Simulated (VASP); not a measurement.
# BiTe (R-3m) in VASP: settings compared

BiTe is run at these levels: PBE-based screened hybrid with 50 % exact exchange, BLYP+D4; tasks: single point.

Everything below comes from runs of VASP 6.6.1. Logs are shortened: lines on timing, memory, paths and dates and some standing lists are left out, and cuts for length are marked.

### Step 1. The cell of the first run

Symmetry: R-3m, No. 166, trigonal system. The conventional cell has a = 4.845 Å, b = 4.845 Å, c = 9.952 Å, α = 90.00°, β = 90.00°, γ = 120.00°. Bi (site symmetry -3m) has 6 Te at 3.25 Å and 6 Bi at 4.34 Å within 4.4 Å. Within 4.4 Å of Te (site symmetry -3m) lie 6 Bi at 3.25 Å and 6 Te at 4.34 Å.

### Step 2. Single point, PBE-based screened hybrid with 50 % exact exchange

The input, POSCAR:

```
BiTe
1.0
    2.4227077728      1.3987509848      3.3172919545
   -2.4227077728      1.3987509848      3.3172919545
    0.0000000000     -2.7975019696      3.3172919545
Bi Te
1 1
Direct
    0.5000000000      0.5000000000      0.5000000000
    0.0000000000      0.0000000000      0.0000000000
```

The input, INCAR.step1:

```
PREC = Accurate
ENCUT = 520
EDIFF = 1E-5
ISMEAR = -1
SIGMA = 0.05
LREAL = False
LASPH = True
NELM = 80
ALGO = Normal
ISIF = 2
LWAVE = True
GGA = PE
NBANDS = 18
```

The input, INCAR.step2:

```
PREC = Accurate
ENCUT = 520
EDIFF = 1E-6
ISMEAR = -1
SIGMA = 0.05
LREAL = False
LASPH = True
NELM = 80
ALGO = Normal
ISIF = 2
LWAVE = False
LCHARG = True
GGA = PE
LHFCALC = True
AEXX = 0.5
HFSCREEN = 0.2078699
PRECFOCK = Normal
LELF = True
LVHAR = True
ISTART = 1
NBANDS = 18
```

The input, KPOINTS:

```
Automatic mesh
0
Gamma
  4 4 4
```

Potentials or basis: VASP PAW PBE potentials, release 64 (Bi_d, Te).

The run is started by

```sh
$ cat potpaw_PBE.64/Bi_d/POTCAR potpaw_PBE.64/Te/POTCAR > POTCAR
$ cp INCAR.step1 INCAR
$ mpirun -np 1 vasp_std > vasp.out
$ cp INCAR.step2 INCAR
$ mpirun -np 1 vasp_std > vasp.out
```

OUTCAR:

```text
PREC = Accurate
   ENCUT = 520
   EDIFF = 1E-6
   ISMEAR = -1
   LREAL = False
   LASPH = True
   NELM = 80
   ISIF = 2
   GGA = PE
   LHFCALC = True
   AEXX = 0.5
   HFSCREEN = 0.2078699
   PRECFOCK = Normal
   ISTART = 1

 ion  position               nearest neighbor table
   1  0.500  0.500  0.500-   2 3.25   2 3.25   2 3.25   2 3.25   2 3.25   2 3.25
   2  0.000  0.000  0.000-   1 3.25   1 3.25   1 3.25   1 3.25   1 3.25   1 3.25

  LATTYP: Found a trigonal (rhomboedric) cell.
 ALAT       =     4.3394058558
 COS(alpha) =     0.3765932224

  Lattice vectors:

 A1 = (   2.4227077728,   1.3987509848,   3.3172919545)
 A2 = (  -2.4227077728,   1.3987509848,   3.3172919545)
 A3 = (   0.0000000000,  -2.7975019696,   3.3172919545)

Analysis of symmetry for initial positions (statically):
=====================================================================
 Subroutine PRICEL returns:
 Original cell was already a primitive cell.

 Routine SETGRP: Setting up the symmetry group for a
 trigonal (rhombohedral) supercell.

 Subroutine GETGRP returns: Found 12 space group operations
 (whereof 12 operations were pure point group operations)
 out of a pool of 12 trial point group operations.

The static configuration has the point symmetry D_3d.

Analysis of symmetry for dynamics (positions and initial velocities):
=====================================================================
 Subroutine PRICEL returns:
 Original cell was already a primitive cell.

 Routine SETGRP: Setting up the symmetry group for a
 trigonal (rhombohedral) supercell.

 Subroutine GETGRP returns: Found 12 space group operations
 (whereof 12 operations were pure point group operations)
 out of a pool of 12 trial point group operations.

The dynamic configuration has the point symmetry D_3d.

 Subroutine INISYM returns: Found 12 space group operations
 (whereof 12 operations are pure point group operations),
 and found     1 'primitive' translations

----------------------------------------------------------------------------------------

                                     Primitive cell

  volume of cell :      67.4491

  direct lattice vectors                    reciprocal lattice vectors
     2.422707773  1.398750985  3.317291954     0.206380648  0.119153923  0.100483568
    -2.422707773  1.398750985  3.317291954    -0.206380648  0.119153923  0.100483568
     0.000000000 -2.797501970  3.317291954     0.000000000 -0.238307845  0.100483568

  length of vectors
     4.339405856  4.339405856  4.339405856     0.258626326  0.258626326  0.258626326

  position of ions in fractional coordinates (direct lattice)
     0.500000000  0.500000000  0.500000000
     0.000000000  0.000000000  0.000000000

  ion indices of the primitive-cell ions
   primitive index   ion index
                 1           1
                 2           2

----------------------------------------------------------------------------------------

 KPOINTS: Automatic mesh

Automatic generation of k-mesh.
 Grid dimensions read from file:
 generate k-points for:    4    4    4

 Generating k-lattice:

  Cartesian coordinates                     Fractional coordinates (reciprocal lattice)
     0.051595162  0.029788481  0.025120892     0.250000000  0.000000000  0.000000000
    -0.051595162  0.029788481  0.025120892     0.000000000  0.250000000  0.000000000
     0.000000000 -0.059576961  0.025120892     0.000000000  0.000000000  0.250000000

  Length of vectors
     0.064656582  0.064656582  0.064656582

  Shift w.r.t. Gamma in fractional coordinates (k-lattice)
     0.000000000  0.000000000  0.000000000

 Subroutine IBZKPT returns following result:
 ===========================================

 Found     13 irreducible k-points:

 Following reciprocal coordinates:
            Coordinates               Weight
  0.000000  0.000000  0.000000      1.000000
  0.250000 -0.000000  0.000000      6.000000
  0.500000 -0.000000  0.000000      3.000000
  0.250000  0.250000  0.000000      6.000000
  0.500000  0.250000 -0.000000     12.000000
 -0.250000  0.250000  0.000000      6.000000
  0.500000  0.500000  0.000000      3.000000
  0.250000  0.250000  0.250000      2.000000
  0.500000  0.250000  0.250000      6.000000
 -0.250000  0.250000  0.250000      6.000000
  0.500000  0.500000  0.250000      6.000000
 -0.250000  0.500000  0.250000      6.000000
  0.500000  0.500000  0.500000      1.000000
   k-points           NKPTS =     13   k-points in BZ     NKDIM =     64   number of bands    NBANDS=     18
   number of dos      NEDOS =    301   number of ions     NIONS =      2
   total plane-waves  NPLWV =  32768
   dimension x,y,z NGX =    32 NGY =   32 NGZ =   32
   dimension x,y,z NGXF=    64 NGYF=   64 NGZF=   64
   ions per type =               1   1
   NGX,Y,Z   is equivalent  to a cutoff of  12.26, 12.26, 12.26 a.u.
   NGXF,Y,Z  is equivalent  to a cutoff of  24.52, 24.52, 24.52 a.u.
 SYSTEM =  unknown system
   PREC   = accura    normal or accurate (medium, high low for compatibility)
   ISTART =      1    job   : 0-new  1-cont  2-samecut
   ICHARG =      0    charge: 1-file 2-atom 10-const
   ISPIN  =      1    spin polarized calculation?
   LNONCOLLINEAR =      F non collinear calculations
   LSORBIT =      F    spin-orbit coupling
   LASPH  =      T    aspherical Exc in radial PAW
   ENCUT  =  520.0 eV  38.22 Ry    6.18 a.u.   8.07  8.07  8.07*2*pi/ulx,y,z
   NELM   =     80;   NELMIN=  2; NELMDL=  0     # of ELM steps
   EDIFF  = 0.1E-05   stopping-criterion for ELM
   LREAL  =      F    real-space projection
   EDIFFG = 0.1E-04   stopping-criterion for IOM
   NSW    =      0    number of steps for IOM
   IBRION =     -1    ionic relax: 0-MD 1-quasi-New 2-CG
   NFREE  =      0    steps in history (QN), initial steepest desc. (CG)
   ISIF   =      2    stress and relaxation
   ISYM   =      3    0-nonsym 1-usesym 2-fastsym
   POTIM  = 0.5000    time-step for ionic-motion
   TEBEG  =    0.0;   TEEND  =   0.0 temperature during run
   PSTRESS=    0.0 pullay stress
   NELECT =      21.0000    total number of electrons
   NUPDOWN=      -1.0000    fix difference up-down
   EMIN   =  10.00;   EMAX   =-10.00  energy-range for DOS
   EFERMI =   0.00;   METHOD = LEGACY
   ISMEAR =    -1;   SIGMA  =   0.05  broadening in eV -4-tet -1-fermi 0-gaus
   EFERMI_NEDOS =   21; number of points for ismear=-14 and -15
   IALGO  =     38    algorithm
   IMIX   =      1    mixing-type and parameters
     AMIX     =   0.40;   BMIX     =  1.00
     AMIX_MAG =   1.60;   BMIX_MAG =  1.00
  volume/ion in A,a.u.               =      33.72       227.58
  Fermi-wavevector in a.u.,A,eV,Ry     =   1.109573  2.096789 16.750837  1.231152
  Thomas-Fermi vector in A             =   2.246114
   LORBIT       =      0    0 simple, 1 ext, 2 COOP (PROOUT), +10 PAW based schemes
   GGA     = PE    functional components
   LHFCALC =     T    Hartree Fock is set to
   PRECFOCK=normal    Normal, Fast or Accurate (Low or Medium for compatibility)
   ENCUT4O =  -1.0   cutoff for four orbital integrals eV
   NKREDX  =     1    reduce k-point grid by
   NKREDY  =     1    reduce k-point grid by
   NKREDZ  =     1    reduce k-point grid by
   AEXX    =    0.5000 exact exchange contribution
   HFSCREEN=    0.2079 screening length (either q_TF or 0.3 A-1)
   HFSCREENC=   0.2079 screening length for correlation (either q_TF or 0.3 A-1)
   ENCUTFOCK=  -1.0 apply spherical cutoff to Coloumb kernel
   IVDW    =     0    specifies the selected vdW correction
   LEPSILON=     F    determine dielectric tensor
   LRPA    =     F    only Hartree local field effects (RPA)
 non-spin polarized calculation
  energy-cutoff  :      520.00
  volume of cell :       67.45
 maximum number of plane-waves:      1830
  NGX = 28; NGY = 28; NGZ = 28

 number of electron      20.9999996 magnetization

 Free energy of the ion-electron system (eV)
  ---------------------------------------------------
  ext. energy  EPLUGINS =         0.00000000
  ---------------------------------------------------
  free energy    TOTEN  =       -10.40399951 eV

  energy without entropy =      -10.39647847  energy(sigma->0) =      -10.40023899

 E-fermi :   6.5978     XC(G=0):  -6.3380

 val. band max:        6.2633119004   @ k =   0.2500   0.2500   0.2500
 cond. band min:       6.6020799897   @ k =  -0.2500   0.2500   0.0000
 fundamental gap:      0.3387680894
 Fermi energy:         6.5978114875

 k-point     1 :       0.0000    0.0000    0.0000
  band No.  band energies     occupation
      1     -21.2361      2.00000
      2     -21.2361      2.00000
      3     -21.2241      2.00000
      4     -21.2241      2.00000
      5     -21.2024      2.00000
      6      -9.9830      2.00000
[... 10 lines left out ...]
     17      14.0654      0.00000
     18      14.2833      0.00000

 k-point     2 :       0.2500   -0.0000    0.0000
  band No.  band energies     occupation
      1     -21.2382      2.00000
      2     -21.2380      2.00000
      3     -21.2254      2.00000
      4     -21.2189      2.00000
      5     -21.2008      2.00000
      6      -9.3363      2.00000
[... 10 lines left out ...]
     17      16.1111      0.00000
     18      16.8358      0.00000

 k-point     3 :       0.5000   -0.0000    0.0000
  band No.  band energies     occupation
      1     -21.2413      2.00000
      2     -21.2399      2.00000
      3     -21.2253      2.00000
      4     -21.2151      2.00000
      5     -21.1975      2.00000
      6      -7.7281      2.00000
[... 10 lines left out ...]
     17      15.4522      0.00000
     18      18.6361      0.00000

 k-point     4 :       0.2500    0.2500    0.0000
  band No.  band energies     occupation
      1     -21.2442      2.00000
      2     -21.2360      2.00000
      3     -21.2237      2.00000
      4     -21.2140      2.00000
      5     -21.2010      2.00000
      6      -9.0989      2.00000
[... 10 lines left out ...]
     17      14.9697      0.00000
     18      15.1050      0.00000

 k-point     5 :       0.5000    0.2500   -0.0000
  band No.  band energies     occupation
      1     -21.2469      2.00000
      2     -21.2378      2.00000
      3     -21.2232      2.00000
      4     -21.2101      2.00000
      5     -21.1983      2.00000
      6      -7.8304      2.00000
[... 10 lines left out ...]
     17      17.4992      0.00000
     18      17.7700      0.00000

 k-point     6 :      -0.2500    0.2500    0.0000
  band No.  band energies     occupation
      1     -21.2406      2.00000
      2     -21.2398      2.00000
      3     -21.2229      2.00000
      4     -21.2156      2.00000
      5     -21.2000      2.00000
      6      -8.3713      2.00000
[... 10 lines left out ...]
     17      15.4860      0.00000
     18      16.6684      0.00000

 k-point     7 :       0.5000    0.5000    0.0000
  band No.  band energies     occupation
      1     -21.2532      2.00000
      2     -21.2357      2.00000
      3     -21.2234      2.00000
      4     -21.2033      2.00000
      5     -21.1981      2.00000
      6      -7.7239      2.00000
[... 10 lines left out ...]
     17      17.9951      0.00000
     18      18.0908      0.00000

 k-point     8 :       0.2500    0.2500    0.2500
  band No.  band energies     occupation
      1     -21.2419      2.00000
      2     -21.2419      2.00000
      3     -21.2148      2.00000
      4     -21.2148      2.00000
      5     -21.2035      2.00000
      6      -9.1725      2.00000
[... 10 lines left out ...]
     17      17.5928      0.00000
     18      18.1509      0.00000

 k-point     9 :       0.5000    0.2500    0.2500
  band No.  band energies     occupation
      1     -21.2440      2.00000
      2     -21.2438      2.00000
      3     -21.2155      2.00000
      4     -21.2100      2.00000
      5     -21.2013      2.00000
      6      -8.1113      2.00000
[... 10 lines left out ...]
     17      17.2341      0.00000
     18      18.1585      0.00000

 k-point    10 :      -0.2500    0.2500    0.2500
  band No.  band energies     occupation
      1     -21.2461      2.00000
      2     -21.2380      2.00000
      3     -21.2168      2.00000
      4     -21.2148      2.00000
      5     -21.2008      2.00000
      6      -7.9065      2.00000
[... 10 lines left out ...]
     17      16.7986      0.00000
     18      17.5420      0.00000

 k-point    11 :       0.5000    0.5000    0.2500
  band No.  band energies     occupation
      1     -21.2502      2.00000
      2     -21.2417      2.00000
      3     -21.2145      2.00000
      4     -21.2042      2.00000
      5     -21.2018      2.00000
      6      -7.6221      2.00000
[... 10 lines left out ...]
     17      17.4452      0.00000
     18      18.2517      0.00000

 k-point    12 :      -0.2500    0.5000    0.2500
  band No.  band energies     occupation
      1     -21.2485      2.00000
      2     -21.2397      2.00000
      3     -21.2166      2.00000
      4     -21.2097      2.00000
      5     -21.1994      2.00000
      6      -7.1555      2.00000
[... 10 lines left out ...]
     17      16.7433      0.00000
     18      18.8677      0.00000

 k-point    13 :       0.5000    0.5000    0.5000
  band No.  band energies     occupation
      1     -21.2478      2.00000
      2     -21.2478      2.00000
      3     -21.2053      2.00000
      4     -21.2051      2.00000
      5     -21.2051      2.00000
      6      -7.2952      2.00000
[... 10 lines left out ...]
     17      16.8727      0.00000
     18      17.8906      0.00000

------------------------ aborting loop because EDIFF is reached ----------------------------------------

  FORCE on cell =-STRESS in cart. coord.  units (eV):
  Direction    XX          YY          ZZ          XY          YZ          ZX
  --------------------------------------------------------------------------------------
  -------------------------------------------------------------------------------------
  Total       -1.8124863     -1.8124863     -1.4130624      0.0000000      0.0000000      0.0000000
  in kB      -43.0535461    -43.0535461    -33.5656865      0.0000000      0.0000000      0.0000000
  external PRESSURE =     -39.8909262 kB  Pullay stress =       0.0000000 kB

 VOLUME and BASIS-vectors are now :
 -----------------------------------------------------------------------------
  energy-cutoff  :      520.00
  volume of cell :       67.45
      direct lattice vectors                 reciprocal lattice vectors
     2.422707773  1.398750985  3.317291954     0.206380648  0.119153923  0.100483568
    -2.422707773  1.398750985  3.317291954    -0.206380648  0.119153923  0.100483568
     0.000000000 -2.797501970  3.317291954     0.000000000 -0.238307845  0.100483568

 POSITION                                       TOTAL-FORCE (eV/Angst)
 -----------------------------------------------------------------------------------
      0.00000      0.00000      4.97594        -0.000000      0.000000     -0.000000
      0.00000      0.00000      0.00000         0.000000      0.000000      0.000000
 -----------------------------------------------------------------------------------
    total drift:                               -0.000001      0.000000      0.000010

  FREE ENERGIE OF THE ION-ELECTRON SYSTEM (eV)
  ---------------------------------------------------
  free  energy   TOTEN  =       -10.4039995072 eV

  energy  without entropy=      -10.3964784668  energy(sigma->0) =      -10.40023899
```

Wall time 33 min (1 thread of Intel Xeon Platinum 8259CL at 2.50GHz (Skylake/Cascade Lake), shared host); peak memory 0.31 GiB.

Results:

| Property | Result |
| --- | --- |
| Free energy | -10.4040 eV |
| Pressure | -4.0 GPa |
| Band gap on the k mesh | zero (an odd number of electrons rules out a gap without spin polarisation) |

Caveat: the k points lie up to 0.41 Å⁻¹ apart, too coarse for converged energies and pressures of a metal; the PAW data sets were made with another functional, which shifts forces and pressure a little; spin-orbit coupling is left out, which moves the levels of the heavy elements; an odd number of electrons without spin polarisation forces a metal; a magnetic or distorted state may lie lower.

### Step 3. Single point, BLYP+D4

This run uses another cell than the first one, of 33.38 Å³/atom.

The input, INCAR:

```
PREC     = Accurate       # precision mode
ENCUT    = 500            # plane-wave cutoff, eV
EDIFF    = 1E-6           # SCF threshold, eV
ISMEAR   = -1             # smearing method
SIGMA    = 0.05           # smearing width, eV
LREAL    = False          # projectors in reciprocal space
LASPH    = True           # aspherical terms in the spheres
NELM     = 120            # most SCF steps
ALGO     = Normal         # electronic algorithm
ISIF     = 2              # what is computed and relaxed
LWAVE    = False          # write WAVECAR
LCHARG   = True           # write CHGCAR
GGA      = B5             # functional
ALDAX    = 1.0          
AGGAX    = 1.0          
AGGAC    = 1.0          
ALDAC    = 0.0          
IVDW     = 13             # dispersion correction
VDW_S6   = 1.0          
VDW_S8   = 2.34076671   
VDW_A1   = 0.44488865   
VDW_A2   = 4.0933009    
LELF     = True           # ELF
LVHAR    = True         
NBANDS   = 18             # bands
GGA_COMPAT= False
```

The input, KPOINTS:

```
regular mesh
0
Gamma
  7 7 7
```

The input, POSCAR:

```
BiTe
1.0
    2.4140604287      1.3937584384      3.3066779271
   -2.4140604287      1.3937584384      3.3066779271
    0.0000000000     -2.7875168767      3.3066779271
Bi Te
1 1
Direct
    0.5000000000      0.5000000000      0.5000000000
    0.0000000000      0.0000000000      0.0000000000
```

Potentials or basis: VASP PAW PBE potentials, release 64 (Bi_d, Te).

The run is started by

```sh
$ cat potpaw_PBE.64/Bi_d/POTCAR potpaw_PBE.64/Te/POTCAR > POTCAR
$ mpirun -np 1 vasp_std > vasp.out
```

Wall time 41 s (1 thread of Intel Xeon 8481C, shared host); peak memory 0.2 GiB.

Results (log left out):

* Free energy: -7.6712 eV
* Pressure: 0.1 GPa
* Band gap on the k mesh: zero (an odd number of electrons rules out a gap without spin polarisation)
* Dispersion energy per atom: -0.940 eV

Levels at points of the mesh, in eV from the Fermi level:
```tsv
k point	band 6	band 7	band 8	band 9	band 10	band 11	band 12	band 13	band 14	band 15
(0.00, 0.00, 0.00)	-13.58	-8.34	-2.96	-2.96	-1.67	1.80	2.47	2.47	4.30	4.30
```

Caveat: the PAW data sets were made with another functional, which shifts forces and pressure a little; spin-orbit coupling is left out, which moves the levels of the heavy elements; an odd number of electrons without spin polarisation forces a metal; a magnetic or distorted state may lie lower.

The gap in the log of VASP goes by the Fermi energy; the results here count the filled bands.